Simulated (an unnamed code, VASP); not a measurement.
**AlAu2: VASP beside the unnamed code**

```
Al Au
1.0
    -1.68278    1.68278    4.17346
     1.68278   -1.68278    4.17346
     1.68278    1.68278   -4.17346
Al Au
1 2
Direct
  0.00000 0.00000 0.00000
  0.66282 0.66282 0.00000
  0.33718 0.33718 0.00000
```

Alike in both runs: task single point; functional LDA; k mesh 16 × 16 × 16; occupations gaussian, width 0.15 eV; no spin polarisation.

|  | VASP | unnamed code |
| --- | --- | --- |
| version | VASP 6.6.1 | unnamed code |
| potentials or method | VASP PAW LDA potentials, release 64 (Al, Au) | scalar-relativistic, plane waves, PAW |
| plane-wave cutoff (eV) | 520 | 420 |
| valence electrons in the cell | 25 | 41 |

```tsv
	VASP	unnamed code	unnamed code less VASP
gap on the k mesh at the Fermi level (eV)	none	none	-
pressure (GPa)	1.5	1.1	-0.40
traceless stress, the component that is largest in VASP (GPa)	0.65	0.49	-0.155
rms of the force components (eV/Å)	0.155	0.158	+0.0025
```

LDA's correlation is that of Perdew and Zunger in VASP and of Perdew and Wang (1992) in the unnamed code. Atom by atom the forces differ by 0.003 eV/Å (rms over components). A gap of «none» marks a metal or a gap that the smearing closes. VASP's potentials hold 25 valence electrons a cell and the unnamed code's 41, so a difference there can come from the potentials and not from the codes.

Spin-orbit coupling is off throughout.

Run times:

- unnamed code: 9.4 s of wall time on 2 threads of an Arm Neoverse V1, started by `dft run input.yaml --threads 2 --pin off --max-ram 4096MiB --backend cpu --events-out ev --progress --plain --runs-dir out`.

Each run was timed once on a host shared with other jobs, which can slow it. A time includes anything else that the run computed. The unnamed code was a development build.
